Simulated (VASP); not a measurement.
# Ru in VASP: notebook

Runs on Ru. Level: PBEsol. Tasks: single point.

All numbers are computed with VASP 6.6.1; they aren't measurements. Logs are shortened: lines on timing, memory, paths and dates and some standing lists are left out, and cuts for length are marked.

### 1 The cell of the first run

The typed cell holds 4 atoms: a = 4.001 Å, b = 5.658 Å, c = 2.739 Å, α = 58.88°, β = 90.00°, γ = 90.00°.

### 2 Single point, PBEsol

Input file INCAR:

```
ALGO = Normal
EDIFF = 1E-6
ENCUT = 500
GGA = PS
GGA_COMPAT = False
ISIF = 2
ISMEAR = 0
LASPH = True
LCHARG = False
LREAL = False
LWAVE = False
NBANDS = 36
NELM = 120
PREC = Accurate
SIGMA = 0.1
```

Input file KPOINTS:

```
k-points
0
Gamma
  9 6 15
```

Input file POSCAR:

```
Ru
1.0
    4.0007768068      0.0000000000      0.0000000000
    0.0000000000      5.6579526996      0.0011680346
    0.0000000000      1.4149719962      2.3448439925
Ru
4
Direct
    0.2500000000      0.1656280408      0.3370216002
    0.2500000000      0.6656280408      0.3370216002
    0.7500000000      0.3343719592      0.6629783998
    0.7500000000      0.8343719592      0.6629783998
```

Potentials or basis: VASP PAW PBE potentials, release 64 (Ru_pv).

Launch:

```sh
cat potpaw_PBE.64/Ru_pv/POTCAR > POTCAR
mpirun -np 1 vasp_std > vasp.out
```

OUTCAR:

```text
EDIFF = 1E-6
   ENCUT = 500
   GGA = PS
   ISIF = 2
   ISMEAR = 0
   LASPH = True
   LREAL = False
   NELM = 120
   PREC = Accurate

 ion  position               nearest neighbor table
   1  0.250  0.166  0.337-   3 2.55   3 2.55   4 2.57   4 2.57   3 2.57   3 2.57   2 2.74   2 2.74
                             2 2.83   2 2.83
   2  0.250  0.666  0.337-   4 2.55   4 2.55   3 2.57   3 2.57   4 2.57   4 2.57   1 2.74   1 2.74
                             1 2.83   1 2.83
   3  0.750  0.334  0.663-   1 2.55   1 2.55   2 2.57   2 2.57   1 2.57   1 2.57   4 2.74   4 2.74
                             4 2.83   4 2.83
   4  0.750  0.834  0.663-   2 2.55   2 2.55   1 2.57   1 2.57   2 2.57   2 2.57   3 2.74   3 2.74
                             3 2.83   3 2.83
[... 9 lines left out ...]
 A1 = (   0.0000000000,   1.4149719962,   2.3448439925)
 A2 = (  -4.0007768068,   0.0000000000,   0.0000000000)
 A3 = (   0.0000000000,  -4.2429807034,   2.3436759579)

Analysis of symmetry for initial positions (statically):
=====================================================================
 Subroutine PRICEL returns following result:

  LATTYP: Found a simple monoclinic cell.
 ALAT       =     2.7376930331
 B/A-ratio  =     1.4613679322
 C/A-ratio  =     1.0003652424
 COS(beta)  =    -0.4662959397

  Lattice vectors:

 A1 = (   0.0000000000,   1.4140043536,  -2.3442599752)
 A2 = (  -4.0007768068,   0.0000000000,   0.0000000000)
 A3 = (   0.0000000000,   1.4149719962,   2.3448439925)

   2 primitive cells build up your supercell.

 Routine SETGRP: Setting up the symmetry group for a
 simple monoclinic supercell.

 Subroutine GETGRP returns: Found  4 space group operations
 (whereof  2 operations were pure point group operations)
 out of a pool of  4 trial point group operations.

The static configuration has the point symmetry S_2 .
 The point group associated with its full space group is C_2h.

Analysis of symmetry for dynamics (positions and initial velocities):
=====================================================================
 Subroutine PRICEL returns following result:

  LATTYP: Found a simple monoclinic cell.
 ALAT       =     2.7376930331
 B/A-ratio  =     1.4613679322
 C/A-ratio  =     1.0003652424
 COS(beta)  =    -0.4662959397

  Lattice vectors:
[... 109 lines left out ...]
   ISPIN  =      1    spin polarized calculation?
   LNONCOLLINEAR =      F non collinear calculations
   LSORBIT =      F    spin-orbit coupling
   LASPH  =      T    aspherical Exc in radial PAW
   ENCUT  =  500.0 eV  36.75 Ry    6.06 a.u.   7.29 10.32  4.99*2*pi/ulx,y,z
   NELM   =    120;   NELMIN=  2; NELMDL= -5     # of ELM steps
   EDIFF  = 0.1E-05   stopping-criterion for ELM
   LREAL  =      F    real-space projection
   EDIFFG = 0.1E-04   stopping-criterion for IOM
   NSW    =      0    number of steps for IOM
   IBRION =     -1    ionic relax: 0-MD 1-quasi-New 2-CG
   NFREE  =      0    steps in history (QN), initial steepest desc. (CG)
   ISIF   =      2    stress and relaxation
   ISYM   =      2    0-nonsym 1-usesym 2-fastsym
   POTIM  = 0.5000    time-step for ionic-motion
   TEBEG  =    0.0;   TEEND  =   0.0 temperature during run
   PSTRESS=    0.0 pullay stress
   NELECT =      56.0000    total number of electrons
   NUPDOWN=      -1.0000    fix difference up-down
   EMIN   =  10.00;   EMAX   =-10.00  energy-range for DOS
   EFERMI =   0.00;   METHOD = LEGACY
   ISMEAR =     0;   SIGMA  =   0.10  broadening in eV -4-tet -1-fermi 0-gaus
   EFERMI_NEDOS =   21; number of points for ismear=-14 and -15
   IALGO  =     38    algorithm
   IMIX   =      4    mixing-type and parameters
     AMIX     =   0.40;   BMIX     =  1.00
     AMIX_MAG =   1.60;   BMIX_MAG =  1.00
  volume/ion in A,a.u.               =      13.27        89.54
  Fermi-wavevector in a.u.,A,eV,Ry     =   1.666670  3.149550 37.794123  2.777790
  Thomas-Fermi vector in A             =   2.752826
   LORBIT       =      0    0 simple, 1 ext, 2 COOP (PROOUT), +10 PAW based schemes
   GGA     = PS    functional components
   LHFCALC =     F    Hartree Fock is set to
   AEXX    =    0.0000 exact exchange contribution
   IVDW    =     0    specifies the selected vdW correction
   LEPSILON=     F    determine dielectric tensor
   LRPA    =     F    only Hartree local field effects (RPA)
 non-spin polarized calculation
 Gauss-broadening in eV      SIGMA  =   0.10
  energy-cutoff  :      500.00
  volume of cell :       53.07
 maximum number of plane-waves:      1369
 NGX is ok and might be reduce to    30

 number of electron      56.0000020 magnetization

 Free energy of the ion-electron system (eV)
  ---------------------------------------------------
  ext. energy  EPLUGINS =         0.00000000
  ---------------------------------------------------
  free energy    TOTEN  =       -40.23889070 eV

  energy without entropy =      -40.22481032  energy(sigma->0) =      -40.23185051

 E-fermi :  13.1511     XC(G=0): -14.4095

 val. band max:       13.1478216854   @ k =   0.2222  -0.1667   0.1333
 cond. band min:      13.1513648743   @ k =   0.2222   0.0000   0.0667
 fundamental gap:      0.0035431888
 Fermi energy:        13.1511054763

 k-point     1 :       0.0000    0.0000    0.0000
  band No.  band energies     occupation
      1     -30.6925      2.00000
      2     -30.2624      2.00000
      3     -30.1513      2.00000
      4     -29.9981      2.00000
      5     -29.8479      2.00000
      6     -29.6939      2.00000
[... 925 lines left out ...]
     35      15.7875      0.00000
     36      18.0740      0.00000

 [... further k-points ...]

------------------------ aborting loop because EDIFF is reached ----------------------------------------

  FORCE on cell =-STRESS in cart. coord.  units (eV):
  Direction    XX          YY          ZZ          XY          YZ          ZX
  --------------------------------------------------------------------------------------
  -------------------------------------------------------------------------------------
  Total       10.5056172     -4.6382654     -0.0195984      0.0000000     -0.0000743      0.0000000
  in kB      317.1528884   -140.0240678     -0.5916542      0.0000000     -0.0022416      0.0000000
  external PRESSURE =      58.8457222 kB  Pullay stress =       0.0000000 kB

 VOLUME and BASIS-vectors are now :
 -----------------------------------------------------------------------------
  energy-cutoff  :      500.00
  volume of cell :       53.07
      direct lattice vectors                 reciprocal lattice vectors
     4.000776807  0.000000000  0.000000000     0.249951459  0.000000000  0.000000000
     0.000000000  5.657952700  0.001168035     0.000000000  0.176764396 -0.106666657
     0.000000000  1.414971996  2.344843992     0.000000000 -0.000088051  0.426520738

 POSITION                                       TOTAL-FORCE (eV/Angst)
 -----------------------------------------------------------------------------------
      1.00019      1.41399      0.79046        -0.000000      0.000063      0.002498
      1.00019      4.24297      0.79104        -0.000000      0.000063      0.002498
      3.00058      2.82996      1.55497         0.000000     -0.000063     -0.002498
      3.00058      5.65893      1.55556         0.000000     -0.000063     -0.002498
 -----------------------------------------------------------------------------------
    total drift:                                0.000000      0.000000     -0.000000

  FREE ENERGIE OF THE ION-ELECTRON SYSTEM (eV)
  ---------------------------------------------------
  free  energy   TOTEN  =       -40.2388907030 eV

  energy  without entropy=      -40.2248103240  energy(sigma->0) =      -40.23185051
```

stdout:

```text
POSCAR found type information on POSCAR Ru
 POSCAR found :  1 types and       4 ions
 scaLAPACK will be used
 -----------------------------------------------------------------------------
|                                                                             |
|                                                                             |
|     You enforced a specific xc type in the INCAR file but a different       |
|     I HOPE YOU KNOW WHAT YOU ARE DOING!                                     |
|                                                                             |
 -----------------------------------------------------------------------------

 LDA part: xc-table for (Slater+PW92), standard interpolation
 POSCAR, INCAR and KPOINTS ok, starting setup
 FFT: planning ... GRIDC
 FFT: planning ... GRID_SOFT
 FFT: planning ... GRID
 WAVECAR not read
 entering main loop
```

Run time: 6.9 min. Hardware: 1 thread of Oxide Virtual Turin-like, shared host; peak memory 0.35 GiB.

Results:

```
Free energy            : -40.2389 eV
Pressure               : 5.9 GPa
Band gap on the k mesh : zero (bands 28 and 29 overlap by 2.09 eV)
```

Forces in eV/Å, atoms in the order of the input:
```
Ru   0.000  0.000  0.002
Ru   0.000  0.000  0.002
Ru   0.000  0.000 -0.002
Ru   0.000  0.000 -0.002
```

Stress tensor (GPa, compression positive):
```
 31.72   0.00   0.00
  0.00 -14.00   0.00
  0.00   0.00  -0.06
```

Caveat: the stress differs along the axes, from -14 to 32 GPa; the PAW data sets were made with another functional, which shifts forces and pressure a little.

### 3 Single point, PBEsol

Input file INCAR:

```
  ALGO = Normal
  EDIFF = 1E-6
  ENCUT = 500
  GGA = PS
  GGA_COMPAT = False
  ISIF = 2
  ISMEAR = 0
  LASPH = True
  LCHARG = False
  LREAL = False
  LWAVE = False
  NBANDS = 36
  NELM = 120
  PREC = Accurate
  SIGMA = 0.1
```

KPOINTS is that of step 2.

Input file POSCAR:

```
Ru
1.0
    4.0007768068      0.0000000000      0.0000000000
    0.0000000000      5.6579528202      0.0000000000
    0.0000000000      1.4144882051      2.3436271797
Ru
4
Direct
    0.2500000000      0.1666666667      0.3333333333
    0.2500000000      0.6666666667      0.3333333333
    0.7500000000      0.3333333333      0.6666666667
    0.7500000000      0.8333333333      0.6666666667
```

Potentials or basis: VASP PAW PBE potentials, release 64 (Ru_pv).

Launch:

```sh
cat potpaw_PBE.64/Ru_pv/POTCAR > POTCAR
mpirun -np 1 vasp_std > vasp.out
```

OUTCAR:

```text
EDIFF = 1E-6
   ENCUT = 500
   GGA = PS
   ISIF = 2
   ISMEAR = 0
   LASPH = True
   LREAL = False
   NELM = 120
   PREC = Accurate

 ion  position               nearest neighbor table
   1  0.250  0.167  0.333-   3 2.54   3 2.54   3 2.57   3 2.57   4 2.57   4 2.57   2 2.74   2 2.74
                             2 2.83   2 2.83
   2  0.250  0.667  0.333-   4 2.54   4 2.54   4 2.57   4 2.57   3 2.57   3 2.57   1 2.74   1 2.74
                             1 2.83   1 2.83
[... 1167 lines left out ...]
  --------------------------------------------------------------------------------------
  -------------------------------------------------------------------------------------
  Total       10.5846116     -4.7317710      0.2095571      0.0000000      0.0320735      0.0000000
  in kB      319.6637121   -142.9032580      6.3287928      0.0000000      0.9686458      0.0000000
  external PRESSURE =      61.0297490 kB  Pullay stress =       0.0000000 kB

 VOLUME and BASIS-vectors are now :
 -----------------------------------------------------------------------------
  energy-cutoff  :      500.00
  volume of cell :       53.05
      direct lattice vectors                 reciprocal lattice vectors
     4.000776807  0.000000000  0.000000000     0.249951459  0.000000000  0.000000000
     0.000000000  5.657952820  0.000000000     0.000000000  0.176742372 -0.106672257
     0.000000000  1.414488205  2.343627180     0.000000000  0.000000000  0.426689027

 POSITION                                       TOTAL-FORCE (eV/Angst)
 -----------------------------------------------------------------------------------
      1.00019      1.41449      0.78121         0.000000     -0.013197      0.175076
      1.00019      4.24346      0.78121         0.000000     -0.013197      0.175076
      3.00058      2.82898      1.56242         0.000000      0.013197     -0.175076
      3.00058      5.65795      1.56242        -0.000000      0.013197     -0.175076
 -----------------------------------------------------------------------------------
    total drift:                                0.000000      0.000000     -0.000000

  FREE ENERGIE OF THE ION-ELECTRON SYSTEM (eV)
  ---------------------------------------------------
  free  energy   TOTEN  =       -40.2357362763 eV

  energy  without entropy=      -40.2216639599  energy(sigma->0) =      -40.22870012
```

OSZICAR:

```text
N       E                     dE             d eps       ncg     rms          rms(c)
DAV:   1     0.666529557438E+03    0.66653E+03   -0.33514E+04 16608   0.169E+03
DAV:   2    -0.218628797222E+02   -0.68839E+03   -0.67086E+03 17276   0.533E+02
DAV:   3    -0.429656320202E+02   -0.21103E+02   -0.20352E+02 17652   0.992E+01
DAV:   4    -0.432626124699E+02   -0.29698E+00   -0.29629E+00 18788   0.102E+01
DAV:   5    -0.432688008461E+02   -0.61884E-02   -0.61881E-02 18664   0.142E+00    0.293E+01
DAV:   6    -0.404639916459E+02    0.28048E+01   -0.73425E+00 16792   0.201E+01    0.790E+00
DAV:   7    -0.402573461685E+02    0.20665E+00   -0.62274E-01 17312   0.526E+00    0.175E+00
DAV:   8    -0.402358358851E+02    0.21510E-01   -0.18715E-02 17140   0.115E+00    0.266E-01
DAV:   9    -0.402356996683E+02    0.13622E-03   -0.12612E-03 22196   0.257E-01    0.573E-02
DAV:  10    -0.402357354700E+02   -0.35802E-04   -0.25631E-05 18188   0.355E-02    0.150E-02
DAV:  11    -0.402357374666E+02   -0.19966E-05   -0.13020E-06 11504   0.836E-03    0.573E-03
DAV:  12    -0.402357362466E+02    0.12199E-05   -0.21448E-07  8868   0.326E-03    0.758E-04
DAV:  13    -0.402357362763E+02   -0.29694E-07   -0.56761E-08  8660   0.155E-03
   1 F= -.40235736E+02 E0= -.40228700E+02  d E =-.140723E-01
```

It took 6.7 min on 1 thread of Oxide Virtual Turin-like, shared host; peak memory 0.35 GiB.

Results:

```
Free energy            : -40.2357 eV
Pressure               : 6.1 GPa
Largest force          : 0.176 eV/Å
Band gap on the k mesh : zero (bands 28 and 29 overlap by 2.10 eV)
```

Forces on the atoms (eV/Å):
```
Ru   0.000 -0.013  0.175
Ru   0.000 -0.013  0.175
Ru   0.000  0.013 -0.175
Ru   0.000  0.013 -0.175
```

Levels at points of the mesh, in eV from the Fermi level:
```
           k point  band 26  band 27  band 28  band 29  band 30  band 31
(0.00, 0.00, 0.00)    -1.63    -1.55    -1.20     0.82     1.11     1.33
(0.00, 0.50, 0.00)    -1.30    -1.12    -1.12    -0.38    -0.38    -0.15
```

Caveat: the stress differs along the axes, from -14 to 32 GPa; the PAW data sets were made with another functional, which shifts forces and pressure a little.
